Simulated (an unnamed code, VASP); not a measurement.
**One calculation of Pb, two programs**

INCAR

```
SYSTEM = Pb
  ALGO = Fast
  EDIFF = 1E-7
  ENCUT = 520
  GGA = CA
  GGA_COMPAT = .FALSE.
  ISIF = 2
  ISMEAR = -1
  LASPH = .TRUE.
  LCHARG = .FALSE.
  LNONCOLLINEAR = .TRUE.
  LORBIT = 11
  LORBMOM = .TRUE.
  LREAL = .FALSE.
  LSORBIT = .TRUE.
  LWAVE = .FALSE.
  MAGMOM = 0 0 0
  NBANDS = 25
  NELM = 150
  PREC = Accurate
  SIGMA = 0.05
```

KPOINTS

```
k-points
0
G
  9 9 9
  0 0 0
```

Contents of POSCAR:

```
Pb
1.0
    0.0000000000      2.4750200000      2.4750200000
    2.4750200000      0.0000000000      2.4750200000
    2.4750200000      2.4750200000      0.0000000000
Pb
1
Direct
    0.0000000000      0.0000000000      0.0000000000
```

input.yaml

```yaml
crystal:
  lattice:
    - [0.0, 2.47502, 2.47502]
    - [2.47502, 0.0, 2.47502]
    - [2.47502, 2.47502, 0.0]
  atoms:
    - { symbol: Pb, position: [0.0, 0.0, 0.0] }
hamiltonian:
  xc: lda
  pseudopotentials: { kind: paw_fr }
magnetization:
  noncollinear: true
  spin_orbit: true
kpoints:
  mp_grid: { grid: [9, 9, 9] }
scf:
  occupations: { method: fermi_dirac, width: 0.05 }
output:
  forces: true
  stress: true
  eigenvalues: true
```

Alike in both runs: task single point; functional LDA; k mesh 9 × 9 × 9; occupations fermi-dirac, width 0.05 eV; non-collinear spin, spin-orbit coupling.

|  | VASP | unnamed code |
| --- | --- | --- |
| version | VASP 6.6.1 | unnamed code |
| potentials or method | VASP PAW LDA potentials, release 64 (Pb_d) | unnamed-code PAW |
| plane-wave cutoff (eV) | 520 | 420 |
| valence electrons in the cell | 14 | 14 |

VASP gave:

- pressure (GPa): -2.0

Problem. Estimate the unnamed code's values.

Solution. Pressure (GPa): -2.2.

LDA's correlation is that of Perdew and Zunger in VASP and of Perdew and Wang (1992) in the unnamed code.

Time and hardware:

|  | VASP | unnamed code |
| --- | --- | --- |
| wall time | not given | 2.1 s |
| run on | 1 core | 2 threads |
| processor | AMD EPYC 9R45 (Zen 5) | Arm Neoverse V1 |
| launch command | `mpirun -np 1 vasp_ncl > vasp.out` | `dft run input.yaml --threads 2 --pin off --max-ram 5120MiB --backend cpu --events-out ev --progress --plain --runs-dir out` |

Each run was timed once on a host shared with other jobs, which can slow it. A run may also have computed things that aren't shown. The unnamed code was a development build. These times show the scale of the cost.
